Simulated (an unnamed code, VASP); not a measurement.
**Two plane-wave programs on AlCu3**

```xyz
4
Lattice="0.0000 2.8880 2.8880 2.8880 0.0000 2.8880 2.8880 2.8880 0.0000" Properties=species:S:1:pos:R:3 pbc="T T T"
Al    0.0000    0.0000    0.0000
Cu    2.8880    2.8880    2.8880
Cu    1.4440    1.4440    1.4440
Cu    4.3320    4.3320    4.3320
```

Alike in both runs: task relaxation of cell and atoms; functional PBEsol; k mesh 12 × 12 × 12; occupations gaussian, width 0.1 eV; no spin polarisation.

|  | VASP | unnamed code |
| --- | --- | --- |
| version | VASP 6.6.1 | unnamed code |
| potentials or method | VASP PAW PBE potentials, release 64 (Al, Cu) | scalar-relativistic, plane waves, PAW |
| plane-wave cutoff (eV) | 600 | 420 |
| valence electrons in the cell | 36 | 60 |

```tsv
	VASP	unnamed code	unnamed code less VASP
gap on the k mesh at the Fermi level, each at its own relaxed structure (eV)	none	none	-
relaxed volume (Å³/atom)	12.03	11.99	-0.047
relaxed length of the cell vector where the two differ most in proportion (Å)	4.083	4.078	-0.0054
```

VASP's potentials were made for PBE, not for PBEsol. A gap of «none» marks a metal or a gap that the smearing closes. VASP's potentials hold 36 valence electrons a cell and the unnamed code's 60, so a difference there can come from the potentials and not from the codes.

Time and hardware:

|  | VASP | unnamed code |
| --- | --- | --- |
| wall time | not given | 7.7 s |
| run on | 1 core | 2 threads |
| processor | Intel Xeon Platinum 8375C (Ice Lake) | Intel Xeon Platinum 8488C (Sapphire Rapids) |
| launch command | `mpirun -np 1 vasp_std > vasp.out` | `dft run input.yaml --threads 2 --pin off --max-ram 5120MiB --backend cpu --events-out ev --progress --plain --runs-dir out` |

Each time is that of a single run on a shared host, so it is rough. The unnamed code's time covers its whole relaxation, of 4 steps. The unnamed code was a development build.
